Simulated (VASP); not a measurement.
A run of VASP 6.6.1:

The input POSCAR:

```
BaO
1.0
    0.0000000000      2.7719428475      2.7719428475
    2.7719428475      0.0000000000      2.7719428475
    2.7719428475      2.7719428475      0.0000000000
Ba O
1 1
Direct
    0.0000000000      0.0000000000      0.0000000000
    0.5000000000      0.5000000000      0.5000000000
```

Contents of INCAR.step1:

```
SYSTEM = BaO
  PREC = Accurate
  ENCUT = 500
  EDIFF = 1E-8
  ISMEAR = 0
  SIGMA = 0.01
  LREAL = .FALSE.
  LASPH = .TRUE.
  NELM = 100
  ALGO = Normal
  LWAVE = .TRUE.
  LCHARG = .FALSE.
  GGA = PS
```

File INCAR.step2:

```
SYSTEM = BaO
  PREC = Accurate
  ENCUT = 500
  EDIFF = 1E-8
  ISMEAR = 0
  SIGMA = 0.01
  LREAL = .FALSE.
  LASPH = .TRUE.
  NELM = 1
  ALGO = Exact
  LWAVE = .TRUE.
  LCHARG = .FALSE.
  GGA = PS
  NBANDS = 38
  LOPTICS = .TRUE.
  ISTART = 1
```

The input INCAR.step3:

```
SYSTEM = BaO
  PREC = Accurate
  ENCUT = 500
  EDIFF = 1E-8
  ISMEAR = 0
  SIGMA = 0.01
  LREAL = .FALSE.
  LASPH = .TRUE.
  ALGO = EVGW0
  LWAVE = .FALSE.
  LCHARG = .FALSE.
  GGA = PS
  NELMGW = 1
  NBANDS = 38
  ENCUTGW = 60
  NOMEGA = 48
  PRECFOCK = Fast
  ISTART = 1
  NBANDSGW = 16
```

The input KPOINTS:

```
Automatic mesh
0
G
  4 4 4
  0 0 0
```

Potentials or basis: VASP PAW PBE potentials, release 64 (Ba_sv_GW, O_GW).

The run is started by

```bash
$ cat potpaw_PBE.64/Ba_sv_GW/POTCAR potpaw_PBE.64/O_GW/POTCAR > POTCAR
$ cp INCAR.step1 INCAR
$ mpirun -np 1 vasp_std > vasp.out
$ cp INCAR.step2 INCAR
$ mpirun -np 1 vasp_std > vasp.out
$ cp INCAR.step3 INCAR
$ mpirun -np 1 vasp_std > vasp.out
```

Hardware: 1 thread of AMD EPYC 7R43 64-Core Processor (Zen 3), on a shared host.

Question: Estimate the wall time of this run.

Answer: Run time: 2.6 min on 1 thread of AMD EPYC 7R43 64-Core Processor (Zen 3), on a shared host, peak memory 0.36 GiB. Counts: k points 8.
